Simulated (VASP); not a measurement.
The system is AlAu.

```
CELL_PARAMETERS angstrom
3.22394 0.00000 0.00000
0.00000 3.22394 0.00000
0.00000 0.00000 3.22394
ATOMIC_POSITIONS crystal
Al 0.91000 0.91000 0.91000
Au 0.59000 0.59000 0.59000
```

Base run:

```yaml
Program: VASP 6.6.1
Functional: r2SCAN
Dispersion: D3(BJ)
Potentials_or_basis: VASP PAW PBE potentials, release 64 (Al, Au)
Cutoff: 520 eV
k_mesh: 9 × 9 × 9
Occupations: fermi-dirac, width 0.05 eV
Spin: no spin polarisation
```

Its results: band gap on the k mesh zero (band 7 reaches 13.21 eV, above the bottom of band 8 at 7.95 eV); pressure 57.9 GPa; largest force 19.417 eV/Å.

Task: The run is repeated on the same cell with these changes: dispersion from D3(BJ) to none. What comes out?

Result: Band gap on the k mesh zero (band 7 reaches 13.21 eV, above the bottom of band 8 at 7.95 eV); pressure 60.1 GPa; largest force 19.417 eV/Å.

Dispersion adds attraction, which lowers the pressure at fixed volume and, as a term added to the energy, leaves the levels alone.

Caveats: the PAW data sets were made with another functional, which shifts forces and pressure a little; spin-orbit coupling is left out, which moves the levels of the heavy elements; three body term missing (some runs); pairwise dispersion overbinds metals, which lowers pressure and volume (some runs).

Of two timed runs behind this (inputs of 2 atoms), the shorter took 45 s of wall time and the longer 46 s, on one MPI rank of Intel Xeon 6975P-C (Granite Rapids). Launch command: `mpirun -np 1 vasp_std > vasp.out`. The hosts were shared with other jobs, which can slow a run.
